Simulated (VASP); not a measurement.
# Al2O3 (R-3c) in VASP: further runs, part 2 of 2

VASP 6.6.1. Earlier steps stand in the parts before.

**3. Band structure, PBEsol**

The input, INCAR:

```
ALGO = Normal
EDIFF = 1E-7
EFERMI = MIDGAP
ENCUT = 640
GGA = PS
GGA_COMPAT = F
ISMEAR = 0
KPAR = 2
LASPH = T
LCHARG = F
LREAL = F
LWAVE = F
NBANDS = 54
NELM = 120
PREC = Accurate
SIGMA = 0.03
```

The input, KPOINTS:

```
Automatic mesh
0
Gamma
  7 7 7
  0 0 0
```

The input, KPOINTS_OPT:

```
path GLB1,BZGX,QFP1Z,LP
32
line-mode
reciprocal
 0.0000000000  0.0000000000  0.0000000000  G
 0.5000000000  0.0000000000  0.0000000000  L

 0.5000000000  0.0000000000  0.0000000000  L
 0.5000000000  0.2337604794 -0.2337604794  B1

 0.7662395206  0.5000000000  0.2337604794  B
 0.5000000000  0.5000000000  0.5000000000  Z

 0.5000000000  0.5000000000  0.5000000000  Z
 0.0000000000  0.0000000000  0.0000000000  G

 0.0000000000  0.0000000000  0.0000000000  G
 0.3668802397  0.0000000000 -0.3668802397  X

 0.6331197603  0.3668802397  0.0000000000  Q
 0.5000000000  0.5000000000  0.0000000000  F

 0.5000000000  0.5000000000  0.0000000000  F
 0.6331197603  0.6331197603  0.2337604794  P1

 0.6331197603  0.6331197603  0.2337604794  P1
 0.5000000000  0.5000000000  0.5000000000  Z

 0.5000000000  0.0000000000  0.0000000000  L
 0.7662395206  0.3668802397  0.3668802397  P
```

The input, POSCAR:

```
Al2O3
1.0
    2.3802500000      1.3742379782      4.3318666667
   -2.3802500000      1.3742379782      4.3318666667
    0.0000000000     -2.7484759565      4.3318666667
Al O
4 6
Direct
    0.8521600000      0.8521600000      0.8521600000
    0.6478400000      0.6478400000      0.6478400000
    0.1478400000      0.1478400000      0.1478400000
    0.3521600000      0.3521600000      0.3521600000
    0.0566800000      0.7500000000      0.4433200000
    0.7500000000      0.4433200000      0.0566800000
    0.4433200000      0.0566800000      0.7500000000
    0.9433200000      0.2500000000      0.5566800000
    0.2500000000      0.5566800000      0.9433200000
    0.5566800000      0.9433200000      0.2500000000
```

Potentials or basis: VASP PAW PBE potentials, release 64 (Al, O).

Started as:

```console
> cat potpaw_PBE.64/Al/POTCAR potpaw_PBE.64/O/POTCAR > POTCAR
> mpirun -np 2 vasp_std > vasp.out
```

OUTCAR:

```text
EDIFF = 1E-7
   EFERMI = MIDGAP
   ENCUT = 640
   GGA = PS
   ISMEAR = 0
   LASPH = T
   LREAL = F
   NELM = 120
   PREC = Accurate

 ion  position               nearest neighbor table
   1  0.852  0.852  0.852-   8 1.85   9 1.85  10 1.85   6 1.97   7 1.97   5 1.97   2 2.66   3 2.79
                             3 2.79   3 2.79   2 3.22   2 3.22   2 3.22
   2  0.648  0.648  0.648-   9 1.85   8 1.85  10 1.85   5 1.97   7 1.97   6 1.97   1 2.66   4 2.79
                             4 2.79   4 2.79   1 3.22   1 3.22   1 3.22
   3  0.148  0.148  0.148-   5 1.85   6 1.85   7 1.85   9 1.97  10 1.97   8 1.97   4 2.66   1 2.79
                             1 2.79   1 2.79   4 3.22   4 3.22   4 3.22
   4  0.352  0.352  0.352-   6 1.85   5 1.85   7 1.85   8 1.97  10 1.97   9 1.97   3 2.66   2 2.79
                             2 2.79   2 2.79   3 3.22   3 3.22   3 3.22
   5  0.057  0.750  0.443-   3 1.85   4 1.85   2 1.97   1 1.97
   6  0.750  0.443  0.057-   4 1.85   3 1.85   1 1.97   2 1.97
   7  0.443  0.057  0.750-   3 1.85   4 1.85   1 1.97   2 1.97
   8  0.943  0.250  0.557-   1 1.85   2 1.85   4 1.97   3 1.97
   9  0.250  0.557  0.943-   2 1.85   1 1.85   3 1.97   4 1.97
  10  0.557  0.943  0.250-   1 1.85   2 1.85   3 1.97   4 1.97

  LATTYP: Found a trigonal (rhomboedric) cell.
 ALAT       =     5.1302230849
 COS(alpha) =     0.5694707703

  Lattice vectors:

 A1 = (   2.3802500000,   1.3742379782,   4.3318666667)
 A2 = (  -2.3802500000,   1.3742379782,   4.3318666667)
 A3 = (   0.0000000000,  -2.7484759565,   4.3318666667)

Analysis of symmetry for initial positions (statically):
=====================================================================
 Subroutine PRICEL returns:
 Original cell was already a primitive cell.

 Routine SETGRP: Setting up the symmetry group for a
 trigonal (rhombohedral) supercell.

 Subroutine GETGRP returns: Found 12 space group operations
 (whereof  6 operations were pure point group operations)
 out of a pool of 12 trial point group operations.

[... 163 lines left out ...]
   LEPSILON=     F    determine dielectric tensor
   LRPA    =     F    only Hartree local field effects (RPA)

   CSHIFT  =0.1000    complex shift for real part using Kramers Kronig

   OMEGAMAX=  -1.0    maximum frequency
 non-spin polarized calculation
 Gauss-broadening in eV      SIGMA  =   0.03
  energy-cutoff  :      640.00
  volume of cell :       85.02
 maximum number of plane-waves:      3173
   NGX = 21   NGY = 21   NGZ = 21

 number of electron      48.0000003 magnetization

 Free energy of the ion-electron system (eV)
  ---------------------------------------------------
  ext. energy  EPLUGINS =         0.00000000
  ---------------------------------------------------
  free energy    TOTEN  =       -78.68723820 eV

  energy without entropy =      -78.68723820  energy(sigma->0) =      -78.68723820

 E-fermi :   9.0966     XC(G=0): -11.9414

 val. band max:        6.0342898532   @ k =   0.0000   0.0000   0.0000
 cond. band min:      12.1588711586   @ k =   0.0000   0.0000   0.0000
 fundamental gap:      6.1245813054
 Fermi energy:         9.0965805059

 k-point     1 :       0.0000    0.0000    0.0000
  band No.  band energies     occupation
      1     -13.1718      2.00000
      2     -10.7932      2.00000
      3     -10.5073      2.00000
      4     -10.5073      2.00000
      5     -10.1877      2.00000
      6     -10.1877      2.00000
[... 925 lines left out ...]
     35      19.7324      0.00000
     36      19.9938      0.00000

 [... further k-points ...]

 [bands above 36 left out]

------------------------ aborting loop because EDIFF is reached ----------------------------------------

  FORCE on cell =-STRESS in cart. coord.  units (eV):
  Direction    XX          YY          ZZ          XY          YZ          ZX
  --------------------------------------------------------------------------------------
  -------------------------------------------------------------------------------------
  Total        0.8705861      0.8705861      0.4914126      0.0000000     -0.0000000     -0.0000000
  in kB       16.4063310     16.4063310      9.2607467      0.0000000     -0.0000000     -0.0000000
  external PRESSURE =      14.0244695 kB  Pullay stress =       0.0000000 kB

 VOLUME and BASIS-vectors are now :
 -----------------------------------------------------------------------------
  energy-cutoff  :      640.00
  volume of cell :       85.02
      direct lattice vectors                 reciprocal lattice vectors
     2.380250000  1.374237978  4.331866667     0.210061968  0.121279334  0.076949121
    -2.380250000  1.374237978  4.331866667    -0.210061968  0.121279334  0.076949121
     0.000000000 -2.748475957  4.331866667     0.000000000 -0.242558668  0.076949121

 POSITION                                       TOTAL-FORCE (eV/Angst)
 -----------------------------------------------------------------------------------
      0.00000     -0.00000     11.07433         0.000000      0.000000     -0.051136
      0.00000     -0.00000      8.41907         0.000000     -0.000000      0.051136
      0.00000     -0.00000      1.92127         0.000000     -0.000000      0.051136
      0.00000     -0.00000      4.57653         0.000000      0.000000     -0.051136
     -1.65027     -0.10988      5.41483        -0.044466     -0.077017      0.000000
      0.72998      1.48412      5.41483        -0.044466      0.077017      0.000000
      0.92030     -1.37424      5.41483         0.088931     -0.000000     -0.000000
      1.65027      0.10988      7.58077         0.044466      0.077017      0.000000
     -0.72998     -1.48412      7.58077         0.044466     -0.077017      0.000000
     -0.92030      1.37424      7.58077        -0.088931     -0.000000     -0.000000
 -----------------------------------------------------------------------------------
    total drift:                               -0.000000      0.000000     -0.000000

  FREE ENERGIE OF THE ION-ELECTRON SYSTEM (eV)
  ---------------------------------------------------
  free  energy   TOTEN  =       -78.6872382026 eV

  energy  without entropy=      -78.6872382026  energy(sigma->0) =      -78.68723820
```

Wall time 6.9 min (2 MPI ranks of Intel Xeon 6975P-C (Granite Rapids), shared host); peak memory 0.46 GiB.

What came out:

- Free energy: -78.6872 eV
- Pressure: 1.4 GPa
- Largest force: 0.089 eV/Å
- Band gap on the k mesh: 6.12 eV
- Band gap along the path: 6.12 eV

Forces on the atoms (eV/Å):
```
Al   0.000  0.000 -0.051
Al   0.000  0.000  0.051
Al   0.000  0.000  0.051
Al   0.000  0.000 -0.051
O   -0.044 -0.077  0.000
O   -0.044  0.077  0.000
O    0.089  0.000  0.000
O    0.044  0.077  0.000
O    0.044 -0.077  0.000
O   -0.089  0.000  0.000
```

Levels at the corners of the path, in eV from the valence-band top:
```
point  band 22  band 23  band 24  band 25  band 26  band 27
    Γ    -0.04    -0.04     0.00     6.12     8.99    10.66
    L    -0.93    -0.28    -0.28     9.34     9.34     9.53
    L    -0.93    -0.28    -0.28     9.34     9.34     9.53
   B1    -0.86    -0.51    -0.51     9.57     9.57    10.00
    B    -0.86    -0.51    -0.51     9.57     9.57    10.00
    Z    -0.39    -0.39    -0.39     8.56     8.56    10.93
    Z    -0.39    -0.39    -0.39     8.56     8.56    10.93
    Γ    -0.04    -0.04     0.00     6.12     8.99    10.66
    Γ    -0.04    -0.04     0.00     6.12     8.99    10.66
    X    -0.86    -0.57    -0.29     9.39     9.41     9.60
    Q    -0.86    -0.57    -0.29     9.39     9.41     9.60
    F    -0.93    -0.75    -0.26     9.46     9.63     9.81
    F    -0.93    -0.75    -0.26     9.46     9.63     9.81
   P1    -0.87    -0.76    -0.47     9.59     9.77    10.08
   P1    -0.87    -0.76    -0.47     9.59     9.77    10.08
    Z    -0.39    -0.39    -0.39     8.56     8.56    10.93
    L    -0.93    -0.28    -0.28     9.34     9.34     9.53
    P    -0.87    -0.76    -0.47     9.59     9.77    10.08
```

Caveat: the PAW data sets were made with another functional, which shifts forces and pressure a little.

**4. Electric field gradients, PBE**

The input, INCAR:

```
PREC = Accurate
ENCUT = 520
EDIFF = 1E-8
ISMEAR = -1
SIGMA = 0.05
LREAL = False
LASPH = True
NELM = 100
ALGO = Normal
ISIF = 2
LWAVE = False
LCHARG = False
GGA = PE
LEFG = True
NBANDS = 35
```

The input, KPOINTS:

```
regular mesh
0
Gamma
  7 7 7
```

POSCAR is that of step 3.

Potentials or basis: VASP PAW PBE potentials, release 64 (Al, O).

Started as:

```console
> cat potpaw_PBE.64/Al/POTCAR potpaw_PBE.64/O/POTCAR > POTCAR
> mpirun -np 1 vasp_std > vasp.out
```

OUTCAR:

```text
PREC = Accurate
   ENCUT = 520
   EDIFF = 1E-8
   ISMEAR = -1
   LREAL = False
   LASPH = True
   NELM = 100
   ISIF = 2
   GGA = PE

 ion  position               nearest neighbor table
   1  0.852  0.852  0.852-   8 1.85   9 1.85  10 1.85   6 1.97   7 1.97   5 1.97   2 2.66   3 2.79
                             3 2.79   3 2.79   2 3.22   2 3.22   2 3.22
   2  0.648  0.648  0.648-   9 1.85   8 1.85  10 1.85   5 1.97   7 1.97   6 1.97   1 2.66   4 2.79
                             4 2.79   4 2.79   1 3.22   1 3.22   1 3.22
   3  0.148  0.148  0.148-   5 1.85   6 1.85   7 1.85   9 1.97  10 1.97   8 1.97   4 2.66   1 2.79
                             1 2.79   1 2.79   4 3.22   4 3.22   4 3.22
   4  0.352  0.352  0.352-   6 1.85   5 1.85   7 1.85   8 1.97  10 1.97   9 1.97   3 2.66   2 2.79
                             2 2.79   2 2.79   3 3.22   3 3.22   3 3.22
   5  0.057  0.750  0.443-   3 1.85   4 1.85   2 1.97   1 1.97
   6  0.750  0.443  0.057-   4 1.85   3 1.85   1 1.97   2 1.97
   7  0.443  0.057  0.750-   3 1.85   4 1.85   1 1.97   2 1.97
   8  0.943  0.250  0.557-   1 1.85   2 1.85   4 1.97   3 1.97
   9  0.250  0.557  0.943-   2 1.85   1 1.85   3 1.97   4 1.97
  10  0.557  0.943  0.250-   1 1.85   2 1.85   3 1.97   4 1.97

[... 1184 lines left out ...]
   1      -3.167    -3.167     6.335       0.000
   2      -3.167    -3.167     6.335       0.000
   3      -3.167    -3.167     6.335       0.000
   4      -3.167    -3.167     6.335       0.000
   5      28.282     9.470   -37.751       0.498
   6      28.282     9.470   -37.751       0.498
   7      28.282     9.470   -37.751       0.498
   8      28.282     9.470   -37.751       0.498
   9      28.282     9.470   -37.751       0.498
  10      28.282     9.470   -37.751       0.498
----------------------------------------------------------------------

           NMR quadrupolar parameters

 Cq : quadrupolar parameter    Cq=e*Q*V_zz/h
 eta: asymmetry parameters     (V_yy - V_xx)/ V_zz
 Q  : nuclear electric quadrupole moment in mb (millibarn)
----------------------------------------------------------------------
 ion       Cq(MHz)       eta       Q (mb)
----------------------------------------------------------------------
   1       0.015       0.000       1.000
   2       0.015       0.000       1.000
   3       0.015       0.000       1.000
   4       0.015       0.000       1.000
   5      -0.091       0.498       1.000
   6      -0.091       0.498       1.000
   7      -0.091       0.498       1.000
   8      -0.091       0.498       1.000
   9      -0.091       0.498       1.000
  10      -0.091       0.498       1.000
----------------------------------------------------------------------
```

stdout:

```text
POSCAR found type information on POSCAR AlO
 POSCAR found :  2 types and      10 ions
 scaLAPACK will be used
 LDA part: xc-table for (Slater+PW92), standard interpolation
 POSCAR, INCAR and KPOINTS ok, starting setup
 FFT: planning ... GRIDC
 FFT: planning ... GRID_SOFT
 FFT: planning ... GRID
 WAVECAR not read
 entering main loop
ion   1

ion   2

ion   3

ion   4

ion   5
     0.0000293    -1.8882279    -4.0637909     0.6052479     7.0386924     1.0901689
     0.0000403    -1.8882278    -4.0637909     0.6052479     7.0386923     1.0901689
     0.0000555    -1.8882278    -4.0637908     0.6052479     7.0386922     1.0901688
     0.0000765    -1.8882278    -4.0637907     0.6052479     7.0386920     1.0901688

     0.0000293    -5.9665229   -13.9240021     2.2792355    24.1170791     3.4447736
     0.0000403    -5.9665219   -13.9239996     2.2792351    24.1170748     3.4447730
     0.0000555    -5.9665201   -13.9239953     2.2792344    24.1170674     3.4447720
     0.0000765    -5.9665172   -13.9239882     2.2792332    24.1170550     3.4447703
[... 25 lines left out ...]
ion   9
     0.0000293     1.8882279    -4.0637909     0.6052479    -7.0386924     1.0901689
     0.0000403     1.8882278    -4.0637909     0.6052479    -7.0386923     1.0901689
     0.0000555     1.8882278    -4.0637908     0.6052479    -7.0386922     1.0901688
     0.0000765     1.8882278    -4.0637907     0.6052479    -7.0386920     1.0901688

     0.0000293     5.9665229   -13.9240021     2.2792355   -24.1170791     3.4447736
     0.0000403     5.9665219   -13.9239996     2.2792351   -24.1170748     3.4447730
     0.0000555     5.9665201   -13.9239953     2.2792344   -24.1170674     3.4447720
     0.0000765     5.9665172   -13.9239882     2.2792332   -24.1170550     3.4447703

ion  10
```

Run time: 92 s. Hardware: 1 thread of Intel Xeon Platinum 8559C (Emerald Rapids), shared host; peak memory 0.27 GiB.

What came out:

| Property | Result |
| --- | --- |
| Free energy | -74.7523 eV |
| Pressure | 7.2 GPa |
| Largest force | 0.027 eV/Å |
| Band gap on the k mesh | 6.22 eV |
| Largest electric field gradient by atom | Al +6.3; O -37.8 V/Å² |

Forces on the atoms (eV/Å):
```
Al   0.000  0.000 -0.027
Al   0.000  0.000  0.027
Al   0.000  0.000  0.027
Al   0.000  0.000 -0.027
O   -0.013 -0.022  0.000
O   -0.013  0.022  0.000
O    0.026  0.000  0.000
O    0.013  0.022  0.000
O    0.013 -0.022  0.000
O   -0.026  0.000  0.000
```

Electric field gradients, principal values (V/Å²):
```csv
atom,least,middle,greatest (by size)
1 Al,-3.167,-3.167,6.335
2 Al,-3.167,-3.167,6.335
3 Al,-3.167,-3.167,6.335
4 Al,-3.167,-3.167,6.335
5 O,9.470,28.282,-37.751
6 O,9.470,28.282,-37.751
7 O,9.470,28.282,-37.751
8 O,9.470,28.282,-37.751
9 O,9.470,28.282,-37.751
10 O,9.470,28.282,-37.751
```

Caveat: the cell stands under pressure; without QUAD_EFG the Cq values of the log hold for a quadrupole moment of 1 mb, not for the nuclei; an odd mesh through Γ misses points on the zone boundary, where band edges can lie.

**5. Overview**

| task | level | k mesh | cutoff (eV) | smearing | tolerance level | purpose | route | dipole correction | gap on the mesh (eV) | pressure (GPa) | largest force (eV/Å) |
| --- | --- | --- | --- | --- | --- | --- | --- | --- | --- | --- | --- |
| band structure | PBEsol | 5 × 5 × 5 | 460 | gaussian 0.03 eV | tight | bands | KPOINTS_OPT | - | 6.12 | 0.8 | 0.09 |
| band structure | PBEsol | 7 × 7 × 7 | 640 | gaussian 0.03 eV | tight | bands | KPOINTS_OPT | - | 6.12 | 1.4 | 0.09 |
| electric field gradients | PBE | 7 × 7 × 7 | 520 | fermi-dirac 0.05 eV | - | - | - | no | 6.22 | 7.2 | 0.03 |

Alike in all rows: potentials or basis VASP PAW PBE potentials, release 64 (Al, O); no spin polarisation; cell as given.

On the cell as given the gap runs from 6.12 eV (PBEsol) to 6.22 eV (PBE); the meshes differ, which moves gaps too. The pressure there spans 0.8 GPa (PBEsol) to 7.2 GPa (PBE); a positive pressure means that this level wants a larger cell, a negative one a smaller.

Caveats: the PAW data sets were made with another functional, which shifts forces and pressure a little (at least some runs); the cutoff is under 1.25 times the usual one of these potentials, so pressure, stress and relaxed cells hold a basis-set (Pulay) error (at least some runs); the cell stands under pressure (at least some runs); an odd mesh through Γ misses points on the zone boundary, where band edges can lie (at least some runs).

Total energies depend on the potentials used, so only differences within one code and one set of settings carry meaning.

**6. How close it comes**

Step 2. Measured gap of Al2O3: 8.7 eV (optical; quoted in “Multi-petahertz electron interference in Cr:Al2O3 solid-state material”, 2018, pmc:5906618). This calculation gives 6.12 eV (-2.58 eV). The value is that of PBEsol, without temperature or zero-point motion. Semilocal functionals fall short of measured gaps as a rule.
